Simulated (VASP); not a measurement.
# MgF2 in VASP: further runs

The runs below take MgF2 through single point, with PBE.

Everything below comes from runs of VASP 6.6.1. Logs are shortened: lines on timing, memory, paths and dates and some standing lists are left out, and cuts for length are marked.

### Step 1. The cell of the first run

Symmetry: Fm-3m, No. 225, cubic system. Conventional cell: a = 5.007 Å, b = 5.007 Å, c = 5.007 Å, α = 90.00°, β = 90.00°, γ = 90.00°. Mg (site symmetry m-3m) has 8 F at 2.17 Å within 2.9 Å. F (site symmetry -43m) has 4 Mg at 2.17 Å and 6 F at 2.50 Å within 2.9 Å.

### Step 2. Single point, PBE

INCAR

```
  PREC = Accurate
  ENCUT = 600
  EDIFF = 1E-6
  ISMEAR = 0
  SIGMA = 0.15
  LREAL = F
  LASPH = T
  NELM = 120
  ALGO = Normal
  ISIF = 2
  LWAVE = F
  LCHARG = F
  GGA = PE
  NBANDS = 15
  GGA_COMPAT = F
```

KPOINTS

```
regular mesh
0
Gamma
  4 4 4
```

POSCAR

```
MgF2
1.0
    0.0000000000      2.5036343021      2.5036343021
    2.5036343021      0.0000000000      2.5036343021
    2.5036343021      2.5036343021      0.0000000000
Mg F
1 2
Direct
    0.5000000000      0.5000000000      0.5000000000
    0.2500000000      0.2500000000      0.2500000000
    0.7500000000      0.7500000000      0.7500000000
```

Potentials or basis: VASP PAW PBE potentials, release 64 (Mg, F).

The run is started by

```console
cat potpaw_PBE.64/Mg/POTCAR potpaw_PBE.64/F/POTCAR > POTCAR
mpirun -np 1 vasp_std > vasp.out
```

OUTCAR:

```text
PREC = Accurate
   ENCUT = 600
   EDIFF = 1E-6
   ISMEAR = 0
   LREAL = F
   LASPH = T
   NELM = 120
   ISIF = 2
   GGA = PE

 ion  position               nearest neighbor table
   1  0.500  0.500  0.500-   2 2.17   2 2.17   2 2.17   2 2.17   3 2.17   3 2.17   3 2.17   3 2.17

   2  0.250  0.250  0.250-   1 2.17   1 2.17   1 2.17   1 2.17
   3  0.750  0.750  0.750-   1 2.17   1 2.17   1 2.17   1 2.17

  LATTYP: Found a face centered cubic cell.
 ALAT       =     5.0072686042

  Lattice vectors:

 A1 = (   0.0000000000,   2.5036343021,   2.5036343021)
 A2 = (   2.5036343021,   0.0000000000,   2.5036343021)
 A3 = (   2.5036343021,   2.5036343021,   0.0000000000)

Analysis of symmetry for initial positions (statically):
=====================================================================
 Subroutine PRICEL returns:
 Original cell was already a primitive cell.

 Routine SETGRP: Setting up the symmetry group for a
 face centered cubic supercell.

 Subroutine GETGRP returns: Found 48 space group operations
 (whereof 48 operations were pure point group operations)
 out of a pool of 48 trial point group operations.

The static configuration has the point symmetry O_h .

Analysis of symmetry for dynamics (positions and initial velocities):
=====================================================================
 Subroutine PRICEL returns:
 Original cell was already a primitive cell.

 Routine SETGRP: Setting up the symmetry group for a
 face centered cubic supercell.

 Subroutine GETGRP returns: Found 48 space group operations
 (whereof 48 operations were pure point group operations)
 out of a pool of 48 trial point group operations.

The dynamic configuration has the point symmetry O_h .

 Subroutine INISYM returns: Found 48 space group operations
 (whereof 48 operations are pure point group operations),
 and found     1 'primitive' translations

----------------------------------------------------------------------------------------

                                     Primitive cell

  volume of cell :      31.3865

  direct lattice vectors                    reciprocal lattice vectors
     0.000000000  2.503634302  2.503634302    -0.199709678  0.199709678  0.199709678
     2.503634302  0.000000000  2.503634302     0.199709678 -0.199709678  0.199709678
     2.503634302  2.503634302  0.000000000     0.199709678  0.199709678 -0.199709678

  length of vectors
     3.540673585  3.540673585  3.540673585     0.345907309  0.345907309  0.345907309

  position of ions in fractional coordinates (direct lattice)
     0.500000000  0.500000000  0.500000000
     0.250000000  0.250000000  0.250000000
     0.750000000  0.750000000  0.750000000

  ion indices of the primitive-cell ions
   primitive index   ion index
                 1           1
                 2           2
                 3           3

----------------------------------------------------------------------------------------

 KPOINTS: regular mesh

Automatic generation of k-mesh.
 Grid dimensions read from file:
 generate k-points for:    4    4    4

 Generating k-lattice:

  Cartesian coordinates                     Fractional coordinates (reciprocal lattice)
    -0.049927419  0.049927419  0.049927419     0.250000000  0.000000000  0.000000000
     0.049927419 -0.049927419  0.049927419     0.000000000  0.250000000  0.000000000
     0.049927419  0.049927419 -0.049927419     0.000000000  0.000000000  0.250000000

  Length of vectors
     0.086476827  0.086476827  0.086476827

  Shift w.r.t. Gamma in fractional coordinates (k-lattice)
     0.000000000  0.000000000  0.000000000

 Subroutine IBZKPT returns following result:
 ===========================================

 Found      8 irreducible k-points:

 Following reciprocal coordinates:
            Coordinates               Weight
  0.000000  0.000000  0.000000      1.000000
  0.250000  0.000000  0.000000      8.000000
  0.500000  0.000000  0.000000      4.000000
  0.250000  0.250000  0.000000      6.000000
  0.500000  0.250000  0.000000     24.000000
 -0.250000  0.250000  0.000000     12.000000
  0.500000  0.500000  0.000000      3.000000
 -0.250000  0.500000  0.250000      6.000000
   k-points           NKPTS =      8   k-points in BZ     NKDIM =      8   number of bands    NBANDS=     15
   number of dos      NEDOS =    301   number of ions     NIONS =      3
   total plane-waves  NPLWV =  21952
   dimension x,y,z NGX =    28 NGY =   28 NGZ =   28
   dimension x,y,z NGXF=    56 NGYF=   56 NGZF=   56
   ions per type =               1   2
   NGX,Y,Z   is equivalent  to a cutoff of  13.15, 13.15, 13.15 a.u.
   NGXF,Y,Z  is equivalent  to a cutoff of  26.29, 26.29, 26.29 a.u.
 SYSTEM =  unknown system
   PREC   = accura    normal or accurate (medium, high low for compatibility)
   ISTART =      0    job   : 0-new  1-cont  2-samecut
   ICHARG =      2    charge: 1-file 2-atom 10-const
   ISPIN  =      1    spin polarized calculation?
   LNONCOLLINEAR =      F non collinear calculations
   LSORBIT =      F    spin-orbit coupling
   LASPH  =      T    aspherical Exc in radial PAW
   ENCUT  =  600.0 eV  44.10 Ry    6.64 a.u.   7.07  7.07  7.07*2*pi/ulx,y,z
   NELM   =    120;   NELMIN=  2; NELMDL= -5     # of ELM steps
   EDIFF  = 0.1E-05   stopping-criterion for ELM
   LREAL  =      F    real-space projection
   EDIFFG = 0.1E-04   stopping-criterion for IOM
   NSW    =      0    number of steps for IOM
   IBRION =     -1    ionic relax: 0-MD 1-quasi-New 2-CG
   NFREE  =      0    steps in history (QN), initial steepest desc. (CG)
   ISIF   =      2    stress and relaxation
   ISYM   =      2    0-nonsym 1-usesym 2-fastsym
   POTIM  = 0.5000    time-step for ionic-motion
   TEBEG  =    0.0;   TEEND  =   0.0 temperature during run
   PSTRESS=    0.0 pullay stress
   NELECT =      16.0000    total number of electrons
   NUPDOWN=      -1.0000    fix difference up-down
   EMIN   =  10.00;   EMAX   =-10.00  energy-range for DOS
   EFERMI =   0.00;   METHOD = LEGACY
   ISMEAR =     0;   SIGMA  =   0.15  broadening in eV -4-tet -1-fermi 0-gaus
   EFERMI_NEDOS =   21; number of points for ismear=-14 and -15
   IALGO  =     38    algorithm
   IMIX   =      4    mixing-type and parameters
     AMIX     =   0.40;   BMIX     =  1.00
     AMIX_MAG =   1.60;   BMIX_MAG =  1.00
  volume/ion in A,a.u.               =      10.46        70.60
  Fermi-wavevector in a.u.,A,eV,Ry     =   1.307778  2.471342 23.269807  1.710283
  Thomas-Fermi vector in A             =   2.438489
   LORBIT       =      0    0 simple, 1 ext, 2 COOP (PROOUT), +10 PAW based schemes
   GGA     = PE    functional components
   LHFCALC =     F    Hartree Fock is set to
   AEXX    =    0.0000 exact exchange contribution
   IVDW    =     0    specifies the selected vdW correction
   LEPSILON=     F    determine dielectric tensor
   LRPA    =     F    only Hartree local field effects (RPA)
 non-spin polarized calculation
 Gauss-broadening in eV      SIGMA  =   0.15
  energy-cutoff  :      600.00
  volume of cell :       31.39
 maximum number of plane-waves:      1067
   NGX = 15   NGY = 15   NGZ = 15

 number of electron      15.9999987 magnetization

 Free energy of the ion-electron system (eV)
  ---------------------------------------------------
  ext. energy  EPLUGINS =         0.00000000
  ---------------------------------------------------
  free energy    TOTEN  =       -15.28980058 eV

  energy without entropy =      -15.28980058  energy(sigma->0) =      -15.28980058

 E-fermi :   0.5588     XC(G=0):  -9.9997

 val. band max:       -0.1530905295   @ k =   0.5000   0.5000   0.0000
 cond. band min:       5.9572118464   @ k =   0.0000   0.0000   0.0000
 fundamental gap:      6.1103023759
 Fermi energy:         0.5588349530

 k-point     1 :       0.0000    0.0000    0.0000
  band No.  band energies     occupation
      1     -21.3551      2.00000
      2     -19.5975      2.00000
      3      -2.7011      2.00000
      4      -2.7011      2.00000
      5      -2.7011      2.00000
      6      -0.7864      2.00000
      7      -0.7864      2.00000
      8      -0.7864      2.00000
      9       5.9572      0.00000
     10      14.5338      0.00000
     11      14.5338      0.00000
     12      14.5338      0.00000
     13      18.1413      0.00000
     14      18.1413      0.00000
     15      20.9248      0.00000

 k-point     2 :       0.2500    0.0000    0.0000
  band No.  band energies     occupation
      1     -21.0762      2.00000
      2     -19.8395      2.00000
      3      -2.7123      2.00000
      4      -2.5115      2.00000
      5      -2.5115      2.00000
      6      -1.6747      2.00000
      7      -1.1773      2.00000
      8      -1.1773      2.00000
      9       7.8087      0.00000
     10      13.0904      0.00000
     11      15.4773      0.00000
     12      15.4773      0.00000
     13      18.1382      0.00000
     14      18.1382      0.00000
     15      22.0040      0.00000

 k-point     3 :       0.5000    0.0000    0.0000
  band No.  band energies     occupation
      1     -20.4524      2.00000
      2     -20.4235      2.00000
      3      -2.6382      2.00000
      4      -2.4748      2.00000
      5      -1.9566      2.00000
      6      -1.9566      2.00000
      7      -1.9273      2.00000
      8      -1.9273      2.00000
      9      10.8663      0.00000
     10      10.9881      0.00000
     11      17.0328      0.00000
     12      17.0328      0.00000
     13      17.6757      0.00000
     14      17.6757      0.00000
     15      21.4295      0.00000
[... 55 lines left out ...]
 k-point     7 :       0.5000    0.5000    0.0000
  band No.  band energies     occupation
      1     -20.6508      2.00000
      2     -20.1112      2.00000
      3      -4.5452      2.00000
      4      -3.3872      2.00000
      5      -3.3872      2.00000
      6      -0.4851      2.00000
      7      -0.4851      2.00000
      8      -0.1531      2.00000
      9      11.1298      0.00000
     10      11.9201      0.00000
     11      12.5544      0.00000
     12      17.0667      0.00000
     13      17.0667      0.00000
     14      19.0211      0.00000
     15      23.7866      0.00000

 k-point     8 :      -0.2500    0.5000    0.2500
  band No.  band energies     occupation
      1     -20.3908      2.00000
      2     -20.3908      2.00000
      3      -4.0670      2.00000
      4      -3.9439      2.00000
      5      -2.0530      2.00000
      6      -2.0530      2.00000
      7      -0.3604      2.00000
      8      -0.2831      2.00000
      9      11.9744      0.00000
     10      12.2066      0.00000
     11      13.9177      0.00000
     12      13.9177      0.00000
     13      18.2820      0.00000
     14      19.2483      0.00000
     15      22.3138      0.00000

------------------------ aborting loop because EDIFF is reached ----------------------------------------

  FORCE on cell =-STRESS in cart. coord.  units (eV):
  Direction    XX          YY          ZZ          XY          YZ          ZX
  --------------------------------------------------------------------------------------
  -------------------------------------------------------------------------------------
  Total       -0.3170732     -0.3170732     -0.3170732      0.0000000      0.0000000     -0.0000000
  in kB      -16.1855469    -16.1855469    -16.1855469      0.0000000      0.0000000     -0.0000000
  external PRESSURE =     -16.1855469 kB  Pullay stress =       0.0000000 kB

 VOLUME and BASIS-vectors are now :
 -----------------------------------------------------------------------------
  energy-cutoff  :      600.00
  volume of cell :       31.39
      direct lattice vectors                 reciprocal lattice vectors
     0.000000000  2.503634302  2.503634302    -0.199709678  0.199709678  0.199709678
     2.503634302  0.000000000  2.503634302     0.199709678 -0.199709678  0.199709678
     2.503634302  2.503634302  0.000000000     0.199709678  0.199709678 -0.199709678

 POSITION                                       TOTAL-FORCE (eV/Angst)
 -----------------------------------------------------------------------------------
      2.50363      2.50363      2.50363         0.000000     -0.000000      0.000000
      1.25182      1.25182      1.25182         0.000000      0.000000      0.000000
      3.75545      3.75545      3.75545        -0.000000     -0.000000     -0.000000
 -----------------------------------------------------------------------------------
    total drift:                                0.000000     -0.000000      0.000000

  FREE ENERGIE OF THE ION-ELECTRON SYSTEM (eV)
  ---------------------------------------------------
  free  energy   TOTEN  =       -15.2898005793 eV

  energy  without entropy=      -15.2898005793  energy(sigma->0) =      -15.28980058
```

Wall time 10 s (1 thread of Intel Xeon Platinum 8375C at 2.90GHz (Ice Lake), shared host); peak memory 0.15 GiB.

Results:

```yaml
Free_energy: -15.2898 eV
Pressure: -1.6 GPa
Band_gap_on_the_k_mesh: 6.11 eV, indirect (least direct gap 6.74 eV)
```

Levels at points of the mesh, in eV from the valence-band top:
| k point | band 4 | band 5 | band 6 | band 7 | band 8 | band 9 | band 10 | band 11 | band 12 | band 13 |
| --- | --- | --- | --- | --- | --- | --- | --- | --- | --- | --- |
| (0.00, 0.00, 0.00) | -2.55 | -2.55 | -0.63 | -0.63 | -0.63 | 6.11 | 14.69 | 14.69 | 14.69 | 18.29 |
| (0.50, 0.00, 0.00) | -2.32 | -1.80 | -1.80 | -1.77 | -1.77 | 11.02 | 11.14 | 17.19 | 17.19 | 17.83 |
| (0.50, 0.50, 0.00) | -3.23 | -3.23 | -0.33 | -0.33 | 0.00 | 11.28 | 12.07 | 12.71 | 17.22 | 17.22 |

Caveat: the k points lie up to 0.54 Å⁻¹ apart.

(Part 1 of 2 ends here.)
